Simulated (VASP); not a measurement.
Write the native input for VASP 6.6.1 that does the following.

* Task: single point
* Functional: LDA
* Potentials or basis: VASP PAW LDA potentials, release 64 (In_d, Sb)
* Cutoff: 500 eV
* k mesh: 6 × 6 × 6
* Occupations: gaussian, width 0.1 eV
* Spin: no spin polarisation
* Dipole correction: no
* Further INCAR settings: ALGO = Normal; EDIFF = 1e-06; NBANDS = 16

The structure of InSb lies in POSCAR:

```
InSb
1.0
    0.0000000000      3.0735130000      3.0735130000
    3.0735130000      0.0000000000      3.0735130000
    3.0735130000      3.0735130000      0.0000000000
In Sb
1 1
Direct
    0.0000000000      0.0000000000      0.0000000000
    0.5000000000      0.5000000000      0.5000000000
```

The input as run:

INCAR

```
SYSTEM = InSb
ALGO = Normal
EDIFF = 1E-6
ENCUT = 500
GGA_COMPAT = .False.
ISIF = 2
ISMEAR = 0
LASPH = .True.
LCHARG = .True.
LELF = .True.
LREAL = .False.
LVHAR = .True.
LWAVE = .False.
NBANDS = 16
NELM = 120
PREC = Accurate
SIGMA = 0.1
```

KPOINTS

```
k-points
0
Gamma
  6 6 6
  0 0 0
```

Potentials or basis: VASP PAW LDA potentials, release 64 (In_d, Sb).

The run is started by

```sh
$ cat potpaw_LDA.64/In_d/POTCAR potpaw_LDA.64/Sb/POTCAR > POTCAR
$ mpirun -np 1 vasp_std > vasp.out
```

Results of the run:

The pressure is -4.1 GPa. The band gap on the k mesh is zero (bands 9 and 10 overlap by 2.68 eV).

Caveat: the cell stands under tension; spin-orbit coupling is left out, which moves the levels of the heavy elements.

It took 10 s on 1 thread of Intel Xeon 8259CL, with other jobs on the host, peak memory 0.16 GiB.
